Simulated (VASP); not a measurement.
# Nb3Sn (Pm-3n) in VASP: single point with PBE

Aim: the single point of Nb3Sn with PBE.

Program: VASP 6.6.1. These are calculated values, not measurements. Logs are shortened: lines on timing, memory, paths and dates and some standing lists are left out, and cuts for length are marked.

## Step 1: The cell of the first run

Symmetry: Pm-3n, No. 223, cubic system. Conventional cell: a = 5.322 Å, b = 5.322 Å, c = 5.322 Å, α = 90.00°, β = 90.00°, γ = 90.00°. Within 3.5 Å of Nb (site symmetry -4m2) lie 10 Nb at 2.66 to 3.26 Å and 4 Sn at 2.97 Å. Sn (site symmetry m-3) has 12 Nb at 2.97 Å within 3.9 Å.

## Step 2: Single point, PBE

The input, INCAR:

```
SYSTEM = Nb3Sn
  ALGO = Normal
  EDIFF = 1E-6
  ENCUT = 500
  GGA = PE
  GGA_COMPAT = .FALSE.
  ISIF = 2
  ISMEAR = -1
  LASPH = .TRUE.
  LCHARG = .TRUE.
  LELF = .TRUE.
  LREAL = .FALSE.
  LVHAR = .TRUE.
  LWAVE = .FALSE.
  NBANDS = 63
  NELM = 120
  PREC = Accurate
  SIGMA = 0.15
```

The input, KPOINTS:

```
k-points
0
G
  8 8 8
  0 0 0
```

The input, POSCAR:

```
Nb3Sn
1.0
    5.3215128782      0.0000000000      0.0000000000
    0.0000000000      5.3215128782      0.0000000000
    0.0000000000      0.0000000000      5.3215128782
Nb Sn
6 2
Direct
    0.2500000000      0.0000000000      0.5000000000
    0.5000000000      0.7500000000      0.0000000000
    0.7500000000      0.0000000000      0.5000000000
    0.5000000000      0.2500000000      0.0000000000
    0.0000000000      0.5000000000      0.7500000000
    0.0000000000      0.5000000000      0.2500000000
    0.0000000000      0.0000000000      0.0000000000
    0.5000000000      0.5000000000      0.5000000000
```

Potentials or basis: VASP PAW PBE potentials, release 64 (Nb_sv, Sn_d).

Launch:

```sh
$ cat potpaw_PBE.64/Nb_sv/POTCAR potpaw_PBE.64/Sn_d/POTCAR > POTCAR
$ mpirun -np 1 vasp_std > vasp.out
```

OUTCAR:

```text
SYSTEM = Nb3Sn
   EDIFF = 1E-6
   ENCUT = 500
   GGA = PE
   ISIF = 2
   ISMEAR = -1
   LASPH = .TRUE.
   LREAL = .FALSE.
   NELM = 120
   PREC = Accurate

 ion  position               nearest neighbor table
   1  0.250  0.000  0.500-   3 2.66   3 2.66   8 2.97   7 2.97   8 2.97   7 2.97
   2  0.500  0.750  0.000-   4 2.66   4 2.66   8 2.97   8 2.97   7 2.97   7 2.97
   3  0.750  0.000  0.500-   1 2.66   1 2.66   8 2.97   7 2.97   8 2.97   7 2.97
   4  0.500  0.250  0.000-   2 2.66   2 2.66   8 2.97   8 2.97   7 2.97   7 2.97
   5  0.000  0.500  0.750-   6 2.66   6 2.66   8 2.97   7 2.97   7 2.97   8 2.97
   6  0.000  0.500  0.250-   5 2.66   5 2.66   8 2.97   7 2.97   7 2.97   8 2.97
   7  0.000  0.000  0.000-   1 2.97   2 2.97   3 2.97   4 2.97   5 2.97   6 2.97   1 2.97   3 2.97
                             5 2.97   6 2.97   2 2.97   4 2.97
   8  0.500  0.500  0.500-   1 2.97   2 2.97   3 2.97   4 2.97   5 2.97   6 2.97   2 2.97   4 2.97
                             1 2.97   3 2.97   5 2.97   6 2.97

  LATTYP: Found a simple cubic cell.
 ALAT       =     5.3215128782

  Lattice vectors:

 A1 = (   5.3215128782,   0.0000000000,   0.0000000000)
 A2 = (   0.0000000000,   5.3215128782,   0.0000000000)
 A3 = (   0.0000000000,   0.0000000000,   5.3215128782)

Analysis of symmetry for initial positions (statically):
=====================================================================
 Subroutine PRICEL returns:
 Original cell was already a primitive cell.

 Routine SETGRP: Setting up the symmetry group for a
 simple cubic supercell.

 Subroutine GETGRP returns: Found 48 space group operations
 (whereof 24 operations were pure point group operations)
 out of a pool of 48 trial point group operations.

The static configuration has the point symmetry T_h .
 The point group associated with its full space group is O_h .

Analysis of symmetry for dynamics (positions and initial velocities):
=====================================================================
 Subroutine PRICEL returns:
 Original cell was already a primitive cell.

 Routine SETGRP: Setting up the symmetry group for a
 simple cubic supercell.

 Subroutine GETGRP returns: Found 48 space group operations
 (whereof 24 operations were pure point group operations)
 out of a pool of 48 trial point group operations.

The dynamic configuration has the point symmetry T_h .
 The point group associated with its full space group is O_h .

 Subroutine INISYM returns: Found 48 space group operations
 (whereof 24 operations are pure point group operations),
 and found     1 'primitive' translations

----------------------------------------------------------------------------------------

                                     Primitive cell

  volume of cell :     150.6973

  direct lattice vectors                    reciprocal lattice vectors
     5.321512878  0.000000000  0.000000000     0.187916486  0.000000000  0.000000000
     0.000000000  5.321512878  0.000000000     0.000000000  0.187916486  0.000000000
     0.000000000  0.000000000  5.321512878     0.000000000  0.000000000  0.187916486

  length of vectors
     5.321512878  5.321512878  5.321512878     0.187916486  0.187916486  0.187916486

  position of ions in fractional coordinates (direct lattice)
     0.250000000  0.000000000  0.500000000
     0.500000000  0.750000000  0.000000000
     0.750000000  0.000000000  0.500000000
     0.500000000  0.250000000  0.000000000
     0.000000000  0.500000000  0.750000000
     0.000000000  0.500000000  0.250000000
     0.000000000  0.000000000  0.000000000
     0.500000000  0.500000000  0.500000000

  ion indices of the primitive-cell ions
   primitive index   ion index
                 1           1
                 2           2
                 3           3
                 4           4
                 5           5
                 6           6
                 7           7
                 8           8

----------------------------------------------------------------------------------------

 KPOINTS: k-points

Automatic generation of k-mesh.
 Grid dimensions read from file:
 generate k-points for:    8    8    8

 Generating k-lattice:

  Cartesian coordinates                     Fractional coordinates (reciprocal lattice)
     0.023489561  0.000000000  0.000000000     0.125000000  0.000000000  0.000000000
     0.000000000  0.023489561  0.000000000     0.000000000  0.125000000  0.000000000
     0.000000000  0.000000000  0.023489561     0.000000000  0.000000000  0.125000000

  Length of vectors
     0.023489561  0.023489561  0.023489561

  Shift w.r.t. Gamma in fractional coordinates (k-lattice)
     0.000000000  0.000000000  0.000000000

 Subroutine IBZKPT returns following result:
 ===========================================

 Found     35 irreducible k-points:

 Following reciprocal coordinates:
            Coordinates               Weight
  0.000000  0.000000  0.000000      1.000000
  0.125000  0.000000  0.000000      6.000000
  0.250000  0.000000  0.000000      6.000000
  0.375000  0.000000  0.000000      6.000000
  0.500000  0.000000  0.000000      3.000000
  0.125000  0.125000  0.000000     12.000000
[... 16 lines left out ...]
  0.375000  0.375000  0.125000     24.000000
  0.500000  0.375000  0.125000     24.000000
 [... further k-points ...]
   k-points           NKPTS =     35   k-points in BZ     NKDIM =     35   number of bands    NBANDS=     63
   number of dos      NEDOS =    301   number of ions     NIONS =      8
   total plane-waves  NPLWV =  64000
   dimension x,y,z NGX =    40 NGY =   40 NGZ =   40
   dimension x,y,z NGXF=    80 NGYF=   80 NGZF=   80
   ions per type =               6   2
   NGX,Y,Z   is equivalent  to a cutoff of  12.50, 12.50, 12.50 a.u.
   NGXF,Y,Z  is equivalent  to a cutoff of  24.99, 24.99, 24.99 a.u.
 SYSTEM =  Nb3Sn
   PREC   = accura    normal or accurate (medium, high low for compatibility)
   ISTART =      0    job   : 0-new  1-cont  2-samecut
   ICHARG =      2    charge: 1-file 2-atom 10-const
   ISPIN  =      1    spin polarized calculation?
   LNONCOLLINEAR =      F non collinear calculations
   LSORBIT =      F    spin-orbit coupling
   LASPH  =      T    aspherical Exc in radial PAW
   ENCUT  =  500.0 eV  36.75 Ry    6.06 a.u.   9.70  9.70  9.70*2*pi/ulx,y,z
   NELM   =    120;   NELMIN=  2; NELMDL= -5     # of ELM steps
   EDIFF  = 0.1E-05   stopping-criterion for ELM
   LREAL  =      F    real-space projection
   EDIFFG = 0.1E-04   stopping-criterion for IOM
   NSW    =      0    number of steps for IOM
   IBRION =     -1    ionic relax: 0-MD 1-quasi-New 2-CG
   NFREE  =      0    steps in history (QN), initial steepest desc. (CG)
   ISIF   =      2    stress and relaxation
   ISYM   =      2    0-nonsym 1-usesym 2-fastsym
   POTIM  = 0.5000    time-step for ionic-motion
   TEBEG  =    0.0;   TEEND  =   0.0 temperature during run
   PSTRESS=    0.0 pullay stress
   NELECT =     106.0000    total number of electrons
   NUPDOWN=      -1.0000    fix difference up-down
   EMIN   =  10.00;   EMAX   =-10.00  energy-range for DOS
   EFERMI =   0.00;   METHOD = LEGACY
   ISMEAR =    -1;   SIGMA  =   0.15  broadening in eV -4-tet -1-fermi 0-gaus
   EFERMI_NEDOS =   21; number of points for ismear=-14 and -15
   IALGO  =     38    algorithm
   IMIX   =      4    mixing-type and parameters
     AMIX     =   0.40;   BMIX     =  1.00
     AMIX_MAG =   1.60;   BMIX_MAG =  1.00
  volume/ion in A,a.u.               =      18.84       127.12
  Fermi-wavevector in a.u.,A,eV,Ry     =   1.455934  2.751316 28.840863  2.119744
  Thomas-Fermi vector in A             =   2.572911
   LORBIT       =      0    0 simple, 1 ext, 2 COOP (PROOUT), +10 PAW based schemes
   GGA     = PE    functional components
   LHFCALC =     F    Hartree Fock is set to
   AEXX    =    0.0000 exact exchange contribution
   IVDW    =     0    specifies the selected vdW correction
   LEPSILON=     F    determine dielectric tensor
   LRPA    =     F    only Hartree local field effects (RPA)
 non-spin polarized calculation
  energy-cutoff  :      500.00
  volume of cell :      150.70
 maximum number of plane-waves:      3887
 NGX is ok and might be reduce to    40

 number of electron     106.0000036 magnetization

 Free energy of the ion-electron system (eV)
  ---------------------------------------------------
  ext. energy  EPLUGINS =         0.00000000
  ---------------------------------------------------
  free energy    TOTEN  =       -70.74304945 eV

  energy without entropy =      -70.09440331  energy(sigma->0) =      -70.41872638

 E-fermi :  11.1980     XC(G=0): -12.2499

 val. band max:       11.1972680548   @ k =   0.2500   0.1250   0.0000
 cond. band min:      11.2213249704   @ k =   0.5000   0.5000   0.3750
 fundamental gap:      0.0240569156
 Fermi energy:        11.1979975761

 k-point     1 :       0.0000    0.0000    0.0000
  band No.  band energies     occupation
      1     -43.4583      2.00000
      2     -43.3923      2.00000
      3     -43.3923      2.00000
      4     -43.1867      2.00000
      5     -43.1867      2.00000
      6     -43.1867      2.00000
[... 55 lines left out ...]
     62      14.7083      0.00000
     63      14.8695      0.00000

 k-point     2 :       0.1250    0.0000    0.0000
  band No.  band energies     occupation
      1     -43.4540      2.00000
      2     -43.3942      2.00000
      3     -43.3865      2.00000
      4     -43.1954      2.00000
      5     -43.1867      2.00000
      6     -43.1867      2.00000
[... 55 lines left out ...]
     62      14.6830      0.00000
     63      14.8308      0.00000

 k-point     3 :       0.2500    0.0000    0.0000
  band No.  band energies     occupation
      1     -43.4434      2.00000
      2     -43.3996      2.00000
      3     -43.3683      2.00000
      4     -43.2200      2.00000
      5     -43.1867      2.00000
      6     -43.1867      2.00000
[... 1375 lines left out ...]
     62      13.7943      0.00000
     63      13.8518      0.00000

 k-point    24 :       0.5000    0.3750    0.1250
  band No.  band energies     occupation
      1     -43.4065      2.00000
      2     -43.3515      2.00000
      3     -43.3015      2.00000
      4     -43.2990      2.00000
      5     -43.2553      2.00000
      6     -43.1956      2.00000
[... 55 lines left out ...]
     62      13.6559      0.00000
     63      13.7462      0.00000

 [... further k-points ...]

------------------------ aborting loop because EDIFF is reached ----------------------------------------

  FORCE on cell =-STRESS in cart. coord.  units (eV):
  Direction    XX          YY          ZZ          XY          YZ          ZX
  --------------------------------------------------------------------------------------
  -------------------------------------------------------------------------------------
  Total       -0.2328344     -0.2328344     -0.2328344     -0.0000000     -0.0000000      0.0000000
  in kB       -2.4754399     -2.4754399     -2.4754399     -0.0000000     -0.0000000      0.0000000
  external PRESSURE =      -2.4754399 kB  Pullay stress =       0.0000000 kB

 VOLUME and BASIS-vectors are now :
 -----------------------------------------------------------------------------
  energy-cutoff  :      500.00
  volume of cell :      150.70
      direct lattice vectors                 reciprocal lattice vectors
     5.321512878  0.000000000  0.000000000     0.187916486  0.000000000  0.000000000
     0.000000000  5.321512878  0.000000000     0.000000000  0.187916486  0.000000000
     0.000000000  0.000000000  5.321512878     0.000000000  0.000000000  0.187916486

 POSITION                                       TOTAL-FORCE (eV/Angst)
 -----------------------------------------------------------------------------------
      1.33038      0.00000      2.66076         0.000000      0.000000      0.000000
      2.66076      3.99113      0.00000        -0.000000     -0.000000     -0.000000
      3.99113      0.00000      2.66076        -0.000000     -0.000000      0.000000
      2.66076      1.33038      0.00000         0.000000      0.000000      0.000000
      0.00000      2.66076      3.99113         0.000000      0.000000      0.000000
      0.00000      2.66076      1.33038        -0.000000      0.000000     -0.000000
      0.00000      0.00000      0.00000        -0.000000      0.000000      0.000000
      2.66076      2.66076      2.66076        -0.000000      0.000000      0.000000
 -----------------------------------------------------------------------------------
    total drift:                                0.000000     -0.000000      0.000000

  FREE ENERGIE OF THE ION-ELECTRON SYSTEM (eV)
  ---------------------------------------------------
  free  energy   TOTEN  =       -70.7430494524 eV

  energy  without entropy=      -70.0944033078  energy(sigma->0) =      -70.41872638
```

Run time: 7.1 min. Hardware: 1 thread of Oxide Virtual Turin-like, shared host; peak memory 0.35 GiB.

What came out:

* Free energy: -70.7430 eV
* Pressure: -0.2 GPa
* Band gap on the k mesh: zero (bands 53 and 54 overlap by 0.57 eV)

Caveat: spin-orbit coupling is left out, which moves the levels of the heavy elements.

The gap in the log of VASP goes by the Fermi energy; the results here count the filled bands.